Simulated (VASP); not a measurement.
Wanted: the native input for a VASP 6.6.1 run.

```
Task                   : single point
Functional             : LDA
Potentials or basis    : VASP PAW LDA potentials, release 64 (Si)
Cutoff                 : 520 eV
k mesh                 : 8 × 8 × 8
Occupations            : gaussian, width 0.15 eV
Spin                   : no spin polarisation
Dipole correction      : no
Further INCAR settings : ALGO = Fast; EDIFF = 1e-06; NBANDS = 26
```

The structure of Si lies in POSCAR:

```
Si
1.0
   -3.3822053796      3.3822053796      3.3822053796
    3.3822053796     -3.3822053796      3.3822053796
    3.3822053796      3.3822053796     -3.3822053796
Si
8
Direct
    0.2044837085      0.2044837085      0.2044837085
    0.5000000000      0.0000000000      0.2955162915
    0.2955162915      0.5000000000      0.0000000000
    0.0000000000      0.2955162915      0.5000000000
    0.7955162915      0.7955162915      0.7955162915
    0.5000000000      0.0000000000      0.7044837085
    0.7044837085      0.5000000000      0.0000000000
    0.0000000000      0.7044837085      0.5000000000
```

This cell differs from its parent crystal: strain +0.030 along x and y, +0.030 along z.

These files were run (other wordings do the same):

INCAR

```
SYSTEM = Si
  ALGO = Fast
  EDIFF = 1E-6
  ENCUT = 520
  GGA = CA
  ISIF = 2
  ISMEAR = 0
  LASPH = .True.
  LCHARG = .True.
  LELF = .True.
  LREAL = .False.
  LVHAR = .True.
  LWAVE = .False.
  NBANDS = 26
  NELM = 80
  PREC = Accurate
  SIGMA = 0.15
```

KPOINTS

```
k-points
0
Gamma
  8 8 8
  0 0 0
```

Potentials or basis: VASP PAW LDA potentials, release 64 (Si).

Run with:

```console
$ cat potpaw_LDA.64/Si/POTCAR > POTCAR
$ mpirun -np 1 vasp_std > vasp.out
```

Results of the run:

| Quantity | Value |
| --- | --- |
| Pressure | -7.6 GPa |
| Largest force | 0.340 eV/Å |
| Band gap on the k mesh | zero (bands 16 and 17 overlap by 0.19 eV) |

Caveat: the cell differs from its parent crystal (strain +0.030 along x and y, +0.030 along z); the cell stands under tension; semilocal functionals underestimate gaps, and a narrow one can read as zero.

Wall time 2.2 min on 1 thread of Oxide Virtual Turin-like Processor, with other jobs on the host, peak memory 0.25 GiB.
